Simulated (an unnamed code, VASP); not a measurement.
# Two plane-wave programs on CdCo2Se3

```xyz
6
Lattice="5.4312 0.0000 0.0000 -2.7156 4.7035 0.0000 0.0000 0.0000 7.3912" Properties=species:S:1:pos:R:3 pbc="T T T"
Cd    0.0000    0.0000    3.6956
Co    0.0000    0.0000    1.0414
Co    0.0000    0.0000    6.3497
Se    2.7156    0.0000    0.0000
Se   -1.3578    2.3518    0.0000
Se    1.3578    2.3518    0.0000
```

Alike in both runs: functional PBE; k mesh 3 × 3 × 2; occupations gaussian, width 0.15 eV; collinear spin.

The unnamed code relaxed the structure, and its values are those at the end. VASP's run is a single point on that final structure, the one shown.

|  | VASP | unnamed code |
| --- | --- | --- |
| version | VASP 6.6.1 | unnamed code |
| potentials or method | VASP PAW PBE potentials, release 64 (Cd, Co, Se) | scalar-relativistic, plane waves, PAW |
| plane-wave cutoff (eV) | 520 | 420 |
| valence electrons in the cell | 48 | 102 |

The unnamed code gave:

| Quantity | Value |
| --- | --- |
| gap on the k mesh at the Fermi level (eV) | none |
| pressure (GPa) | 0.1 |
| rms of the force components (eV/Å) | 0.009 |
| net moment per atom (μB) | 0.56 |
| size of the moment on the site where the two differ most (μB) | 1.58 |

Problem. Which values does VASP return?

Solution. gap on the k mesh at the Fermi level (eV): none; pressure (GPa): 0.1; rms of the force components (eV/Å): 0.028; net moment per atom (μB): 0.56; size of the moment on the site where the two differ most (μB): 1.63.

Site moments also hang on the region over which each program counts them. A gap of «none» marks a metal or a gap that the smearing closes. VASP's potentials hold 48 valence electrons a cell and the unnamed code's 102, so a difference there can come from the potentials and not from the codes.

The k mesh is coarse, so the values compare programs but aren't converged.

Run times:

|  | unnamed code | VASP |
| --- | --- | --- |
| wall time | 209 s | not given |
| run on | 1 thread | 1 core |
| processor | Arm Neoverse V1 | Intel Xeon 6975P-C (Granite Rapids) |
| launch command | `dft run input.yaml --threads 1 --pin off --max-ram 2560MiB --backend cpu --events-out ev --progress --plain --runs-dir out` | `mpirun -np 1 vasp_std > vasp.out` |

Each time is that of a single run on a host shared with other jobs, which can slow it. The unnamed code's time covers its whole relaxation, of 15 steps. The unnamed code was a development build. These times show the scale of the cost.
